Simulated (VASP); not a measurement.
# InSb (R3m) in VASP: further runs

The runs below take InSb through single point, with r2SCAN, HSE06.

Program: VASP 6.6.1. These are calculated values, not measurements. Logs are shortened: lines on timing, memory, paths and dates and some standing lists are left out, and cuts for length are marked.

## 1. The cell of the first run

The structure is trigonal, space group R3m (No. 160). The conventional cell has a = 4.499 Å, b = 4.499 Å, c = 11.556 Å, α = 90.00°, β = 90.00°, γ = 120.00°. Within 3.7 Å of In (site symmetry 3m) lie 4 Sb at 2.79 to 2.83 Å. Within 3.7 Å of Sb (site symmetry 3m) lie 4 In at 2.79 to 2.83 Å.

## 2. Single point, r2SCAN (epitaxial 111 strain -3.0%)

File POSCAR:

```
InSb
1.0
    0.1031525913      3.2842802184      3.2842802184
    3.2842802184      0.1031525913      3.2842802184
    3.2842802184      3.2842802184      0.1031525913
In Sb
1 1
Direct
    0.0026055616      0.0026055616      0.0026055616
    0.2473944384      0.2473944384      0.2473944384
```

File INCAR.step1:

```
PREC = Accurate
ENCUT = 550
ISMEAR = -1
SIGMA = 0.02
LREAL = F
LASPH = T
NELM = 120
NBANDS = 21
GGA = PE
ALGO = Normal
EDIFF = 1E-5
LWAVE = T
LCHARG = F
GGA_COMPAT = F
```

File INCAR.step2:

```
PREC = Accurate
ENCUT = 550
EDIFF = 1E-6
ISMEAR = -1
SIGMA = 0.02
LREAL = F
LASPH = T
NELM = 120
ALGO = Normal
ISIF = 2
LWAVE = F
LCHARG = T
METAGGA = R2SCAN
LMIXTAU = T
LELF = T
LVHAR = T
NBANDS = 21
ISTART = 1
GGA_COMPAT = F
```

File KPOINTS:

```
Automatic mesh
0
Gamma
  6 6 6
```

Potentials or basis: VASP PAW PBE potentials, release 64 (In_d, Sb_d_GW).

Launch:

```sh
cat potpaw_PBE.64/In_d/POTCAR potpaw_PBE.64/Sb_d_GW/POTCAR > POTCAR
cp INCAR.step1 INCAR
mpirun -np 1 vasp_std > vasp.out
cp INCAR.step2 INCAR
mpirun -np 1 vasp_std > vasp.out
```

OUTCAR:

```text
PREC = Accurate
   ENCUT = 550
   EDIFF = 1E-6
   ISMEAR = -1
   LREAL = F
   LASPH = T
   NELM = 120
   ISIF = 2
   METAGGA = R2SCAN
   ISTART = 1

 ion  position               nearest neighbor table
   1  0.003  0.003  0.003-   2 2.79   2 2.79   2 2.79   2 2.83
   2  0.247  0.247  0.247-   1 2.79   1 2.79   1 2.79   1 2.83

  LATTYP: Found a trigonal (rhomboedric) cell.
 ALAT       =     4.6458189335
 COS(alpha) =     0.5311459977

  Lattice vectors:

 A1 = (   0.1031525913,   3.2842802184,   3.2842802184)
 A2 = (   3.2842802184,   0.1031525913,   3.2842802184)
 A3 = (   3.2842802184,   3.2842802184,   0.1031525913)

Analysis of symmetry for initial positions (statically):
=====================================================================
 Subroutine PRICEL returns:
 Original cell was already a primitive cell.

 Routine SETGRP: Setting up the symmetry group for a
 trigonal (rhombohedral) supercell.

 Subroutine GETGRP returns: Found  6 space group operations
 (whereof  6 operations were pure point group operations)
 out of a pool of 12 trial point group operations.

The static configuration has the point symmetry C_3v.

Analysis of symmetry for dynamics (positions and initial velocities):
=====================================================================
 Subroutine PRICEL returns:
 Original cell was already a primitive cell.

 Routine SETGRP: Setting up the symmetry group for a
 trigonal (rhombohedral) supercell.

 Subroutine GETGRP returns: Found  6 space group operations
 (whereof  6 operations were pure point group operations)
 out of a pool of 12 trial point group operations.

The dynamic configuration has the point symmetry C_3v.

 Subroutine INISYM returns: Found  6 space group operations
 (whereof  6 operations are pure point group operations),
 and found     1 'primitive' translations

----------------------------------------------------------------------------------------

                                     Primitive cell

  volume of cell :      67.5149

  direct lattice vectors                    reciprocal lattice vectors
     0.103152591  3.284280218  3.284280218    -0.159607112  0.154746827  0.154746827
     3.284280218  0.103152591  3.284280218     0.154746827 -0.159607112  0.154746827
     3.284280218  3.284280218  0.103152591     0.154746827  0.154746827 -0.159607112

  length of vectors
     4.645818934  4.645818934  4.645818934     0.270864526  0.270864526  0.270864526

  position of ions in fractional coordinates (direct lattice)
     0.002605562  0.002605562  0.002605562
     0.247394438  0.247394438  0.247394438

  ion indices of the primitive-cell ions
   primitive index   ion index
                 1           1
                 2           2

----------------------------------------------------------------------------------------

 KPOINTS: Automatic mesh

Automatic generation of k-mesh.
 Grid dimensions read from file:
 generate k-points for:    6    6    6

 Generating k-lattice:

  Cartesian coordinates                     Fractional coordinates (reciprocal lattice)
    -0.026601185  0.025791138  0.025791138     0.166666667  0.000000000  0.000000000
     0.025791138 -0.026601185  0.025791138     0.000000000  0.166666667  0.000000000
     0.025791138  0.025791138 -0.026601185     0.000000000  0.000000000  0.166666667

  Length of vectors
     0.045144088  0.045144088  0.045144088

  Shift w.r.t. Gamma in fractional coordinates (k-lattice)
     0.000000000  0.000000000  0.000000000

 Subroutine IBZKPT returns following result:
 ===========================================

 Found     32 irreducible k-points:

 Following reciprocal coordinates:
            Coordinates               Weight
  0.000000  0.000000  0.000000      1.000000
  0.166667  0.000000 -0.000000      6.000000
  0.333333  0.000000  0.000000      6.000000
  0.500000  0.000000 -0.000000      3.000000
  0.166667  0.166667  0.000000      6.000000
  0.333333  0.166667 -0.000000     12.000000
[... 16 lines left out ...]
  0.500000  0.500000  0.166667      6.000000
 -0.333333  0.500000  0.166667     12.000000
 [... further k-points ...]
   k-points           NKPTS =     32   k-points in BZ     NKDIM =     32   number of bands    NBANDS=     21
   number of dos      NEDOS =    301   number of ions     NIONS =      2
   total plane-waves  NPLWV =  46656
   dimension x,y,z NGX =    36 NGY =   36 NGZ =   36
   dimension x,y,z NGXF=    72 NGYF=   72 NGZF=   72
   ions per type =               1   1
   NGX,Y,Z   is equivalent  to a cutoff of  12.88, 12.88, 12.88 a.u.
   NGXF,Y,Z  is equivalent  to a cutoff of  25.76, 25.76, 25.76 a.u.
 SYSTEM =  unknown system
   PREC   = accura    normal or accurate (medium, high low for compatibility)
   ISTART =      1    job   : 0-new  1-cont  2-samecut
   ICHARG =      0    charge: 1-file 2-atom 10-const
   ISPIN  =      1    spin polarized calculation?
   LNONCOLLINEAR =      F non collinear calculations
   LSORBIT =      F    spin-orbit coupling
   LASPH  =      T    aspherical Exc in radial PAW
   ENCUT  =  550.0 eV  40.42 Ry    6.36 a.u.   8.88  8.88  8.88*2*pi/ulx,y,z
   NELM   =    120;   NELMIN=  2; NELMDL=  0     # of ELM steps
   EDIFF  = 0.1E-05   stopping-criterion for ELM
   LREAL  =      F    real-space projection
   EDIFFG = 0.1E-04   stopping-criterion for IOM
   NSW    =      0    number of steps for IOM
   IBRION =     -1    ionic relax: 0-MD 1-quasi-New 2-CG
   NFREE  =      0    steps in history (QN), initial steepest desc. (CG)
   ISIF   =      2    stress and relaxation
   ISYM   =      2    0-nonsym 1-usesym 2-fastsym
   POTIM  = 0.5000    time-step for ionic-motion
   TEBEG  =    0.0;   TEEND  =   0.0 temperature during run
   PSTRESS=    0.0 pullay stress
   NELECT =      28.0000    total number of electrons
   NUPDOWN=      -1.0000    fix difference up-down
   EMIN   =  10.00;   EMAX   =-10.00  energy-range for DOS
   EFERMI =   0.00;   METHOD = LEGACY
   ISMEAR =    -1;   SIGMA  =   0.02  broadening in eV -4-tet -1-fermi 0-gaus
   EFERMI_NEDOS =   21; number of points for ismear=-14 and -15
   IALGO  =     38    algorithm
   IMIX   =      4    mixing-type and parameters
     AMIX     =   0.40;   BMIX     =  1.00
     AMIX_MAG =   1.60;   BMIX_MAG =  1.00
  volume/ion in A,a.u.               =      33.76       227.81
  Fermi-wavevector in a.u.,A,eV,Ry     =   1.220846  2.307065 20.279017  1.490466
  Thomas-Fermi vector in A             =   2.356049
   LORBIT       =      0    0 simple, 1 ext, 2 COOP (PROOUT), +10 PAW based schemes
   METAGGA = R2SCAN    functional components
   LHFCALC =     F    Hartree Fock is set to
   AEXX    =    0.0000 exact exchange contribution
   IVDW    =     0    specifies the selected vdW correction
   LEPSILON=     F    determine dielectric tensor
   LRPA    =     F    only Hartree local field effects (RPA)
 non-spin polarized calculation
  energy-cutoff  :      550.00
  volume of cell :       67.51
 maximum number of plane-waves:      2018
   NGX = 17   NGY = 17   NGZ = 17

 number of electron      27.9999999 magnetization

 Free energy of the ion-electron system (eV)
  ---------------------------------------------------
  ext. energy  EPLUGINS =         0.00000000
  ---------------------------------------------------
  free energy    TOTEN  =       -48.73952722 eV

  energy without entropy =      -48.73939408  energy(sigma->0) =      -48.73946065

 E-fermi :   4.3296     XC(G=0):  -9.5698

 val. band max:        4.2705586559   @ k =   0.0000   0.0000   0.0000
 cond. band min:       4.3736583530   @ k =   0.0000   0.0000   0.0000
 fundamental gap:      0.1030996971
 Fermi energy:         4.3295770397

 k-point     1 :       0.0000    0.0000    0.0000
  band No.  band energies     occupation
      1     -25.1261      2.00000
      2     -25.1209      2.00000
      3     -25.1209      2.00000
      4     -25.0975      2.00000
      5     -25.0975      2.00000
      6     -10.9710      2.00000
[... 13 lines left out ...]
     20      13.0031      0.00000
     21      13.0031      0.00000

 k-point     2 :       0.1667    0.0000   -0.0000
  band No.  band energies     occupation
      1     -25.1258      2.00000
      2     -25.1208      2.00000
      3     -25.1206      2.00000
      4     -25.0974      2.00000
      5     -25.0970      2.00000
      6     -10.9862      2.00000
[... 13 lines left out ...]
     20      11.8181      0.00000
     21      12.0667      0.00000

 k-point     3 :       0.3333    0.0000    0.0000
  band No.  band energies     occupation
      1     -25.1251      2.00000
      2     -25.1208      2.00000
      3     -25.1202      2.00000
      4     -25.0972      2.00000
      5     -25.0961      2.00000
      6     -11.0154      2.00000
[... 13 lines left out ...]
     20      12.2407      0.00000
     21      12.7267      0.00000

 k-point     4 :       0.5000    0.0000   -0.0000
  band No.  band energies     occupation
      1     -25.1248      2.00000
      2     -25.1207      2.00000
      3     -25.1200      2.00000
      4     -25.0971      2.00000
      5     -25.0956      2.00000
      6     -11.0296      2.00000
[... 13 lines left out ...]
     20      13.6401      0.00000
     21      14.4724      0.00000

 k-point     5 :       0.1667    0.1667    0.0000
  band No.  band energies     occupation
      1     -25.1258      2.00000
      2     -25.1209      2.00000
      3     -25.1203      2.00000
      4     -25.0976      2.00000
      5     -25.0968      2.00000
      6     -10.9957      2.00000
[... 13 lines left out ...]
     20      12.1091      0.00000
     21      13.3041      0.00000

 k-point     6 :       0.3333    0.1667   -0.0000
  band No.  band energies     occupation
      1     -25.1254      2.00000
      2     -25.1207      2.00000
      3     -25.1199      2.00000
      4     -25.0974      2.00000
      5     -25.0962      2.00000
      6     -11.0190      2.00000
[... 13 lines left out ...]
     20      13.0540      0.00000
     21      13.4174      0.00000

 k-point     7 :       0.5000    0.1667   -0.0000
  band No.  band energies     occupation
      1     -25.1249      2.00000
      2     -25.1205      2.00000
      3     -25.1199      2.00000
      4     -25.0969      2.00000
      5     -25.0959      2.00000
      6     -11.0347      2.00000
[... 13 lines left out ...]
     20      13.4877      0.00000
     21      14.1275      0.00000
[... 291 lines left out ...]
      1     -25.1255      2.00000
      2     -25.1204      2.00000
      3     -25.1194      2.00000
      4     -25.0974      2.00000
      5     -25.0961      2.00000
      6     -11.0326      2.00000
[... 13 lines left out ...]
     20      13.4559      0.00000
     21      14.8245      0.00000

 k-point    21 :      -0.3333    0.3333    0.1667
  band No.  band energies     occupation
      1     -25.1249      2.00000
      2     -25.1206      2.00000
      3     -25.1194      2.00000
      4     -25.0971      2.00000
      5     -25.0956      2.00000
      6     -11.0435      2.00000
[... 13 lines left out ...]
     20      14.5710      0.00000
     21      15.0152      0.00000

 k-point    22 :      -0.1667    0.3333    0.1667
  band No.  band energies     occupation
      1     -25.1250      2.00000
      2     -25.1208      2.00000
      3     -25.1196      2.00000
      4     -25.0972      2.00000
      5     -25.0956      2.00000
      6     -11.0388      2.00000
[... 13 lines left out ...]
     20      13.8141      0.00000
     21      15.0981      0.00000

 k-point    23 :       0.5000    0.5000    0.1667
  band No.  band energies     occupation
      1     -25.1256      2.00000
      2     -25.1204      2.00000
      3     -25.1189      2.00000
      4     -25.0978      2.00000
      5     -25.0955      2.00000
      6     -11.0479      2.00000
[... 13 lines left out ...]
     20      14.3183      0.00000
     21      14.8587      0.00000

 k-point    24 :      -0.3333    0.5000    0.1667
  band No.  band energies     occupation
      1     -25.1252      2.00000
      2     -25.1206      2.00000
      3     -25.1190      2.00000
      4     -25.0974      2.00000
      5     -25.0954      2.00000
      6     -11.0518      2.00000
[... 13 lines left out ...]
     20      14.5016      0.00000
     21      15.4422      0.00000

 [... further k-points ...]

------------------------ aborting loop because EDIFF is reached ----------------------------------------

  FORCE on cell =-STRESS in cart. coord.  units (eV):
  Direction    XX          YY          ZZ          XY          YZ          ZX
  --------------------------------------------------------------------------------------
  -------------------------------------------------------------------------------------
  Total        0.8432937      0.8432937      0.8432937     -0.4282440     -0.4282440     -0.4282440
  in kB       20.0119721     20.0119721     20.0119721    -10.1625407    -10.1625407    -10.1625407
  external PRESSURE =      20.0119721 kB  Pullay stress =       0.0000000 kB

 VOLUME and BASIS-vectors are now :
 -----------------------------------------------------------------------------
  energy-cutoff  :      550.00
  volume of cell :       67.51
      direct lattice vectors                 reciprocal lattice vectors
     0.103152591  3.284280218  3.284280218    -0.159607112  0.154746827  0.154746827
     3.284280218  0.103152591  3.284280218     0.154746827 -0.159607112  0.154746827
     3.284280218  3.284280218  0.103152591     0.154746827  0.154746827 -0.159607112

 POSITION                                       TOTAL-FORCE (eV/Angst)
 -----------------------------------------------------------------------------------
      0.01738      0.01738      0.01738         0.000199      0.000199      0.000199
      1.65054      1.65054      1.65054        -0.000199     -0.000199     -0.000199
 -----------------------------------------------------------------------------------
    total drift:                                0.000078      0.000078      0.000078

  FREE ENERGIE OF THE ION-ELECTRON SYSTEM (eV)
  ---------------------------------------------------
  free  energy   TOTEN  =       -48.7395272190 eV

  energy  without entropy=      -48.7393940796  energy(sigma->0) =      -48.73946065
```

Run time: 1.8 min. Hardware: 1 thread of Intel Xeon 6975P-C (Granite Rapids), shared host; peak memory 0.25 GiB.

Results:

```yaml
Free_energy: -48.7395 eV
Pressure: 2.0 GPa
Band_gap_on_the_k_mesh: 0.10 eV
```

Levels at points of the mesh, in eV from the valence-band top:
| k point | band 12 | band 13 | band 14 | band 15 | band 16 | band 17 |
| --- | --- | --- | --- | --- | --- | --- |
| (0.00, 0.00, 0.00) | -0.41 | 0.00 | 0.00 | 0.10 | 2.94 | 3.23 |
| (0.50, 0.00, 0.00) | -5.90 | -1.36 | -1.13 | 0.57 | 3.91 | 3.95 |
| (0.50, 0.50, 0.00) | -6.21 | -2.65 | -2.34 | 1.20 | 1.66 | 8.51 |
| (0.50, 0.50, 0.50) | -6.03 | -0.98 | -0.98 | 1.16 | 4.17 | 4.17 |

Caveat: the cell differs from its parent crystal (epitaxial 111 strain -3.0%); semilocal functionals underestimate gaps, and a narrow one can read as zero; the PAW data sets were made with another functional, which shifts forces and pressure a little; spin-orbit coupling is left out, which moves the levels of the heavy elements.

[end of part 1 of 2]
